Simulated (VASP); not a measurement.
Here is a VASP 6.6.1 calculation.

File INCAR:

```
PREC = Accurate
ENCUT = 600
EDIFF = 1E-6
ISMEAR = 0
SIGMA = 0.1
LREAL = F
LASPH = T
NELM = 120
ALGO = Normal
ISIF = 2
LWAVE = F
LCHARG = F
GGA = PE
NBANDS = 22
GGA_COMPAT = F
```

The input KPOINTS:

```
Automatic mesh
0
Gamma
  6 6 6
```

File POSCAR:

```
CdC4
1.0
   -2.6398972400      2.6398972400      2.6398972400
    2.6398972400     -2.6398972400      2.6398972400
    2.6398972400      2.6398972400     -2.6398972400
Cd C
1 4
Direct
    0.0000000000      0.0000000000      0.0000000000
    0.0000000000      0.0000000000      0.5000000000
    0.0000000000      0.5000000000      0.0000000000
    0.5000000000      0.0000000000      0.0000000000
    0.5000000000      0.5000000000      0.5000000000
```

Potentials or basis: VASP PAW PBE potentials, release 64 (Cd, C).

Command:

```console
$ cat potpaw_PBE.64/Cd/POTCAR potpaw_PBE.64/C/POTCAR > POTCAR
$ mpirun -np 1 vasp_std > vasp.out
```

(1) Predict the pressure.

(2) Predict the band gap on the k mesh.

## Answers

(1) -7.5 GPa.

(2) zero (bands 14 and 15 overlap by 2.02 eV).

Caveat: the cell stands under tension.

The PBE single point behind this (5 atoms in its input) needed 66 s of wall time on one MPI rank of Intel Xeon 8481C. The host was shared, so the time is rough.
